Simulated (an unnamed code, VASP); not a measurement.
## One calculation of InAg2, two programs

```
In Ag
1.0
     3.26823    0.00000    0.00000
    -1.63411    2.83037    0.00000
     0.00000    0.00000    6.70265
In Ag
1 2
Direct
  0.00000 0.00000 0.00000
  0.33333 0.66667 0.33828
  0.66667 0.33333 0.66172
```

Alike in both runs: functional PBE; k mesh 6 × 6 × 2; occupations gaussian, width 0.1 eV; no spin polarisation.

The unnamed code relaxed the structure, and its values are those at the end. VASP's run is a single point on that final structure, the one shown.

```csv
,VASP,unnamed code
version,VASP 6.6.1,unnamed code
potentials or method,"VASP PAW PBE potentials, release 64 (In_d, Ag)","scalar-relativistic, plane waves, PAW"
plane-wave cutoff (eV),520,420
valence electrons in the cell,35,51
```

VASP gave:

* gap on the k mesh at the Fermi level (eV): none
* pressure (GPa): 0.0
* rms of the force components (eV/Å): 0.003

Estimate the unnamed code's values.

gap on the k mesh at the Fermi level (eV): none; pressure (GPa): 0.0; rms of the force components (eV/Å): 0.000.

A gap of «none» marks a metal or a gap that the smearing closes. VASP's potentials hold 35 valence electrons a cell and the unnamed code's 51, so a difference there can come from the potentials and not from the codes.

The k mesh is coarse, so the values compare programs but aren't converged.

How long it took:

- unnamed code: 30 s of wall time on 1 thread of an Intel Xeon at 2.5 GHz (Skylake/Cascade Lake), started by `dft run input.yaml --threads 1 --pin off --max-ram 2560MiB --backend cpu --events-out ev --progress --plain --runs-dir out`.

Each run was timed once on a host shared with other jobs, which can slow it. The unnamed code's time covers its whole relaxation, of 9 steps. The unnamed code was a development build.
